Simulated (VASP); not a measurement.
# BAs in VASP: single point with PBEsol+D4

Aim: the single point of BAs with PBEsol+D4.

All numbers are computed with VASP 6.6.1; they aren't measurements. Logs are shortened: lines on timing, memory, paths and dates and some standing lists are left out, and cuts for length are marked.

**1. The cell of the first run**

The cell holds a slab with vacuum, 2 atoms: a = 3.411 Å, b = 3.411 Å, c = 21.840 Å, α = 90.00°, β = 90.00°, γ = 120.00°.

**2. Single point, PBEsol+D4**

INCAR reads:

```
  PREC = Accurate
  ENCUT = 420
  EDIFF = 1E-6
  ISMEAR = 0
  SIGMA = 0.04
  LREAL = False
  LASPH = True
  NELM = 120
  ALGO = Normal
  ISIF = 2
  LWAVE = False
  LCHARG = False
  LDIPOL = True
  IDIPOL = 3
  DIPOL = 0.5 0.5 0.673
  GGA = PS
  IVDW = 13
  NBANDS = 11
  GGA_COMPAT = False
  NELMDL = -8
```

KPOINTS reads:

```
Automatic mesh
0
Gamma
  12 12 1
```

POSCAR reads:

```
BAs
1.0
    3.4109883559      0.0000000000      0.0000000000
   -1.7054941779      2.9540025682      0.0000000000
    0.0000000000      0.0000000000     21.8400000000
B As
1 1
Direct
    0.3333333333      0.6666666667      0.6734806294
    0.6666666667      0.3333333333      0.6726668628
```

Potentials or basis: VASP PAW PBE potentials, release 64 (B, As).

Run with:

```sh
$ cat potpaw_PBE.64/B/POTCAR potpaw_PBE.64/As/POTCAR > POTCAR
$ mpirun -np 1 vasp_std > vasp.out
```

OUTCAR:

```text
PREC = Accurate
   ENCUT = 420
   EDIFF = 1E-6
   ISMEAR = 0
   LREAL = False
   LASPH = True
   NELM = 120
   ISIF = 2
   GGA = PS
   IVDW = 13
   NELMDL = -8

 ion  position               nearest neighbor table
   1  0.333  0.667  0.673-   2 1.97   2 1.97   2 1.97
   2  0.667  0.333  0.673-   1 1.97   1 1.97   1 1.97

  LATTYP: Found a hexagonal cell.
 ALAT       =     3.4109883559
 C/A-ratio  =     6.4028362812

  Lattice vectors:

 A1 = (   3.4109883559,   0.0000000000,   0.0000000000)
 A2 = (  -1.7054941779,   2.9540025682,   0.0000000000)
 A3 = (   0.0000000000,   0.0000000000,  21.8400000000)

Analysis of symmetry for initial positions (statically):
=====================================================================
 Subroutine PRICEL returns:
 Original cell was already a primitive cell.

 Routine SETGRP: Setting up the symmetry group for a
 hexagonal supercell.

 Subroutine GETGRP returns: Found  6 space group operations
 (whereof  6 operations were pure point group operations)
 out of a pool of 24 trial point group operations.

The static configuration has the point symmetry C_3v.

Analysis of symmetry for dynamics (positions and initial velocities):
=====================================================================
 Subroutine PRICEL returns:
 Original cell was already a primitive cell.

 Routine SETGRP: Setting up the symmetry group for a
 hexagonal supercell.

 Subroutine GETGRP returns: Found  6 space group operations
 (whereof  6 operations were pure point group operations)
 out of a pool of 24 trial point group operations.

The dynamic configuration has the point symmetry C_3v.

 Subroutine INISYM returns: Found  6 space group operations
 (whereof  6 operations are pure point group operations),
 and found     1 'primitive' translations

----------------------------------------------------------------------------------------

                                     Primitive cell

  volume of cell :     220.0613

  direct lattice vectors                    reciprocal lattice vectors
     3.410988356  0.000000000  0.000000000     0.293170159  0.169261870  0.000000000
    -1.705494178  2.954002568  0.000000000     0.000000000  0.338523741  0.000000000
     0.000000000  0.000000000 21.840000000     0.000000000  0.000000000  0.045787546

  length of vectors
     3.410988356  3.410988356 21.840000000     0.338523741  0.338523741  0.045787546

  position of ions in fractional coordinates (direct lattice)
     0.333333333  0.666666667  0.673480629
     0.666666667  0.333333333  0.672666863

  ion indices of the primitive-cell ions
   primitive index   ion index
                 1           1
                 2           2

----------------------------------------------------------------------------------------

[... 86 lines left out ...]
  Thomas-Fermi vector in A             =   1.570299
   LORBIT       =      0    0 simple, 1 ext, 2 COOP (PROOUT), +10 PAW based schemes
   GGA     = PS    functional components
   LHFCALC =     F    Hartree Fock is set to
   AEXX    =    0.0000 exact exchange contribution
   IVDW    =    13    specifies the selected vdW correction
   LEPSILON=     F    determine dielectric tensor
   LRPA    =     F    only Hartree local field effects (RPA)
 non-spin polarized calculation
 Gauss-broadening in eV      SIGMA  =   0.04
  energy-cutoff  :      420.00
  volume of cell :      220.06
 maximum number of plane-waves:      4326
 NGX is ok and might be reduce to    24
   NGX = 11   NGY = 11   NGZ = 73

 dipolmoment           0.000000      0.000000     -0.000001 electrons x Angstroem

 number of electron       7.9999999 magnetization

 dipolmoment           0.000000      0.000000      0.000764 electrons x Angstroem

 Free energy of the ion-electron system (eV)
  ---------------------------------------------------
  ext. energy  EPLUGINS =         0.00000000
  ---------------------------------------------------
  free energy    TOTEN  =       -11.23524647 eV

  energy without entropy =      -11.23524647  energy(sigma->0) =      -11.23524647

 E-fermi :  -3.4712     XC(G=0):  -1.9683

 val. band max:       -3.6865020069   @ k =   0.3333   0.3333   0.0000
 cond. band min:      -2.9206615760   @ k =   0.3333   0.3333   0.0000
 fundamental gap:      0.7658404308
 Fermi energy:        -3.4711653578

 k-point     1 :       0.0000    0.0000    0.0000
  band No.  band energies     occupation
      1     -17.3801      2.00000
      2      -7.5256      2.00000
      3      -5.2133      2.00000
      4      -5.2133      2.00000
      5      -0.1922      0.00000
      6       0.1393      0.00000
      7       1.0203      0.00000
      8       1.0203      0.00000
      9       1.1434      0.00000
     10       1.4279      0.00000
     11       2.2180      0.00000
[... 239 lines left out ...]
 k-point    19 :       0.3333    0.3333    0.0000
  band No.  band energies     occupation
      1     -14.5691      2.00000
      2     -11.4890      2.00000
      3      -9.5991      2.00000
      4      -3.6865      2.00000
      5      -2.9207      0.00000
      6       2.6611      0.00000
      7       2.7991      0.00000
      8       4.6554      0.00000
      9       5.3260      0.00000
     10       5.8189      0.00000
     11       6.1189      0.00000

------------------------ aborting loop because EDIFF is reached ----------------------------------------

 vacuum level on the upper side and lower side of the slab       (xc-potential included)        -0.002        -0.015

  DFT-D4 for vdW energy calculation

  Edisp (eV):   -0.14426

  FORCE on cell =-STRESS in cart. coord.  units (eV):
  Direction    XX          YY          ZZ          XY          YZ          ZX
  --------------------------------------------------------------------------------------
  -------------------------------------------------------------------------------------
  Total      -1.34636    -1.34636    -0.00749    -0.00000     0.00000    -0.00000
  in kB      -9.80230    -9.80230    -0.05452    -0.00000     0.00000    -0.00000
  external pressure =       -6.55 kB  Pullay stress =        0.00 kB

 VOLUME and BASIS-vectors are now :
 -----------------------------------------------------------------------------
  energy-cutoff  :      420.00
  volume of cell :      220.06
      direct lattice vectors                 reciprocal lattice vectors
     3.410988356  0.000000000  0.000000000     0.293170159  0.169261870  0.000000000
    -1.705494178  2.954002568  0.000000000     0.000000000  0.338523741  0.000000000
     0.000000000  0.000000000 21.840000000     0.000000000  0.000000000  0.045787546

 POSITION                                       TOTAL-FORCE (eV/Angst)
 -----------------------------------------------------------------------------------
     -0.00000      1.96934     14.70882         0.000000      0.000000     -0.025831
      1.70549      0.98467     14.69104         0.000000     -0.000000      0.025831
 -----------------------------------------------------------------------------------
    total drift:                                0.000001     -0.000000      0.000108

  FREE ENERGIE OF THE ION-ELECTRON SYSTEM (eV)
  ---------------------------------------------------
  free  energy   TOTEN  =       -11.3795069615 eV

  energy  without entropy=      -11.3795069615  energy(sigma->0) =      -11.37950696

 vacuum level on the upper side and lower side of the slab         1.327         1.314
```

OSZICAR:

```text
N       E                     dE             d eps       ncg     rms          rms(c)
DAV:   1     0.449154534331E+02    0.44915E+02   -0.21960E+03   418   0.395E+02
DAV:   2    -0.735636705355E+01   -0.52272E+02   -0.47541E+02   611   0.869E+01
DAV:   3    -0.117579788954E+02   -0.44016E+01   -0.43933E+01   563   0.325E+01
[... 14 lines left out ...]
DAV:  18    -0.112351894217E+02   -0.25307E-03   -0.18360E-05   470   0.128E-02    0.470E-03
DAV:  19    -0.112352195616E+02   -0.30140E-04   -0.14769E-06   527   0.363E-03    0.184E-03
DAV:  20    -0.112352411903E+02   -0.21629E-04   -0.14256E-06   502   0.309E-03    0.106E-03
DAV:  21    -0.112352455343E+02   -0.43441E-05   -0.14711E-07   539   0.107E-03    0.539E-04
DAV:  22    -0.112352464745E+02   -0.94018E-06   -0.17299E-08   509   0.368E-04
   1 F= -.11379507E+02 E0= -.11379507E+02  d E =-.812438E-16
```

It took 73 s on 1 thread of Intel Xeon 8481C, shared host; peak memory 0.27 GiB.

Results:

```yaml
Free_energy: -11.3795 eV
Largest_force: 0.026 eV/Å
Band_gap_on_the_k_mesh: 0.77 eV
Dispersion_energy_per_atom: -0.072 eV
```

Forces on the atoms (eV/Å):
```
B    0.000  0.000 -0.026
As   0.000  0.000  0.026
```

Caveat: semilocal functionals underestimate gaps, and a narrow one can read as zero; the PAW data sets were made with another functional, which shifts forces and pressure a little.
